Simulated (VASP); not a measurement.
**MnS: single point with r2SCAN+D4**

The system is MnS.

```xyz
2
Lattice="0.0000 2.8127 2.8127 2.8127 0.0000 2.8127 2.8127 2.8127 0.0000" Properties=species:S:1:pos:R:3 pbc="T T T"
Mn    0.0000    0.0000    0.0000
S     4.2191    4.2191    4.2191
```

```json
{
 "Program": "VASP 6.6.1",
 "Task": "single point",
 "Functional": "r2SCAN",
 "Dispersion": "D4",
 "Potentials or basis": "VASP PAW PBE potentials, release 64 (Mn_pv, S)",
 "Cutoff": "520 eV",
 "k mesh": "9 × 9 × 9",
 "Occupations": "fermi-dirac, width 0.05 eV",
 "Spin": "collinear spin, ferromagnetic start",
 "Starting moments": "[4.0, 0.0] μB"
}
```

The pressure is 0.1 GPa and the band gap on the k mesh is 0.69 eV (least direct gap 1.24 eV). The net moment is 5.00 μB per cell. The site moments are Mn +4.47; S +0.07 μB. The valence electrons inside the program's atomic spheres are Mn 11.35; S 3.79 and the dispersion energy per atom is -0.119 eV.

Levels at points of the mesh, in eV from the valence-band top:
Spin up:
| k point | band 9 | band 10 | band 11 | band 12 | band 13 | band 14 | band 15 | band 16 |
| --- | --- | --- | --- | --- | --- | --- | --- | --- |
| (0.00, 0.00, 0.00) | -3.68 | 0.00 | 0.00 | 0.00 | 1.24 | 6.20 | 6.20 | 6.20 |
Spin down:
```csv
k point,band 4,band 5,band 6,band 7,band 8,band 9,band 10,band 11
"(0.00, 0.00, 0.00)",-14.08,-3.23,-3.23,-3.23,1.81,1.81,2.52,3.96
```

It took 120 s on 1 thread of Intel(R) Xeon(R) 6975P-C (Granite Rapids), with other jobs on the host, peak memory 0.22 GiB.

Caveat: the PAW data sets were made with another functional, which shifts forces and pressure a little; an odd mesh through Γ misses points on the zone boundary, where band edges can lie; a cell with one magnetic atom can't hold antiferromagnetic order, which such compounds often take.
